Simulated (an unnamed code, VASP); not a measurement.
# Two plane-wave programs on Sc2SbP3

```
CELL_PARAMETERS angstrom
4.35576 0.00000 0.00000
-2.17788 3.77220 0.00000
0.00000 0.00000 8.55606
ATOMIC_POSITIONS crystal
Sc 0.33333 0.66667 0.24782
Sc 0.33333 0.66667 0.75218
Sb 0.66667 0.33333 0.00000
P 0.66667 0.33333 0.50000
P 0.00000 0.00000 0.00000
P 0.00000 0.00000 0.50000
```

Change from the starting cell: species swapped into the Gd2CoNi3 type (P-6m2, No. 187).

Alike in both runs: task relaxation of cell and atoms; functional PBE; k mesh 6 × 6 × 2; occupations gaussian, width 0.1 eV; no spin polarisation.

|  | VASP | unnamed code |
| --- | --- | --- |
| version | VASP 6.6.1 | unnamed code |
| potentials or method | VASP PAW PBE potentials, release 64 (Sc_sv, Sb, P), cutoff 600 eV | scalar-relativistic, plane waves, PAW |
| valence electrons in the cell | 42 | 52 |

```csv
,VASP,unnamed code,unnamed code less VASP
"gap on the k mesh at the Fermi level, each at its own relaxed structure (eV)",none,none,-
relaxed volume (Å³/atom),19.59,19.59,+0.002
relaxed length of the cell vector where the two differ most in proportion (Å),6.975,6.993,+0.0179
```

A gap of «none» marks a metal or a gap that the smearing closes. VASP's potentials hold 42 valence electrons a cell and the unnamed code's 52, so a difference there can come from the potentials and not from the codes.

The k mesh is coarse, so the values compare programs but aren't converged. Spin-orbit coupling is off throughout. Noted on VASP's run: the volume moved by over 15 %.

Time and hardware:

|  | VASP | unnamed code |
| --- | --- | --- |
| wall time | not given | 74 s |
| run on | 1 core | 1 thread |
| processor | Intel Xeon 6975P-C (Granite Rapids) | Arm Neoverse V1 |
| launch command | `mpirun -np 1 vasp_std > vasp.out` | `dft run input.yaml --threads 1 --pin off --max-ram 2560MiB --backend cpu --events-out ev --progress --plain --runs-dir out` |

Each time is that of a single run on a shared host, so it is rough. The unnamed code's time covers its whole relaxation, of 9 steps. The unnamed code was a development build. These times show the scale of the cost.
